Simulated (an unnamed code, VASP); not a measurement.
**SnSe: VASP beside the unnamed code**

```
Sn Se
1.0
     4.22105    0.00000    0.00000
     0.00000    4.22105    0.00000
     0.00000    0.00000   10.82583
Sn Se
2 2
Cartesian
  2.1105 0.0000 4.0297
  0.0000 2.1105 6.7961
  2.1105 0.0000 6.6691
  0.0000 2.1105 4.1567
```

Change from the starting cell: strain -0.015 along x and y, -0.015 along z, atoms carried along.

Alike in both runs: task single point; functional r2SCAN; k mesh 6 × 6 × 4; occupations gaussian, width 0.05 eV; no spin polarisation.

|  | VASP | unnamed code |
| --- | --- | --- |
| version | VASP 6.6.1 | unnamed code |
| potentials or method | VASP PAW PBE potentials, release 64 (Sn_d, Se) | scalar-relativistic, plane waves, PAW |
| plane-wave cutoff (eV) | 520 | 500 |
| valence electrons in the cell | 40 | 60 |

```tsv
	VASP	unnamed code	unnamed code less VASP
gap on the k mesh at the Fermi level (eV)	1.65	1.65	+0.006
least direct gap on the mesh (eV)	1.71	1.72	+0.007
rms of the force components (eV/Å)	0.183	0.174	-0.0088
```

VASP's potentials were made for PBE, not for r2SCAN. Atom by atom the forces differ by 0.009 eV/Å (rms over components). VASP's potentials hold 40 valence electrons a cell and the unnamed code's 60, so a difference there can come from the potentials and not from the codes.

How long it took:

|  | VASP | unnamed code |
| --- | --- | --- |
| wall time | not given | 6.7 s |
| run on | 1 core | 1 thread |
| processor | Intel Xeon Platinum 8488C (Sapphire Rapids) | AMD EPYC 9R45 (Zen 5) |
| launch command | `mpirun -np 1 vasp_std > vasp.out` | `dft run input.yaml --threads 1 --pin off --max-ram 2560MiB --backend cpu --events-out ev --progress --plain --runs-dir out` |

Each time is that of a single run on a shared host, so it is rough. A time includes anything else that the run computed. The unnamed code was a development build. These times show the scale of the cost.
